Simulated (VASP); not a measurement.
Lu: single point with r2SCAN

Lu:

```
Lu
1.0
    -1.86761    1.86761    1.86761
     1.86761   -1.86761    1.86761
     1.86761    1.86761   -1.86761
Lu
1
Direct
  0.00000 0.00000 0.00000
```

This isn't the form of Lu at room conditions, which is hcp.

| Quantity | Value |
| --- | --- |
| Program | VASP 6.6.1 |
| Task | single point |
| Functional | r2SCAN |
| Potentials or basis | VASP PAW PBE potentials, release 64 (Lu) |
| Cutoff | 520 eV |
| k mesh | 13 × 13 × 13 |
| Occupations | fermi-dirac, width 0.1 eV |
| Spin | no spin polarisation |

```json
{
 "Pressure": "7.4 GPa",
 "Band gap on the k mesh": "zero (an odd number of electrons rules out a gap without spin polarisation)"
}
```

Levels at points of the mesh, in eV from the Fermi level:
```
           k point  band 8  band 9  band 10  band 11  band 12  band 13  band 14  band 15  band 16  band 17
(0.00, 0.00, 0.00)   -5.21   -5.08    -5.08    -5.08    -5.05     2.58     2.58     2.58     4.99     4.99
```

Run time: 2.3 min on 1 thread of Intel Xeon 8259CL (shared host), peak memory 0.18 GiB.

Caveat: the cell stands under pressure; the PAW data sets were made with another functional, which shifts forces and pressure a little; spin-orbit coupling is left out, which moves the levels of the heavy elements.
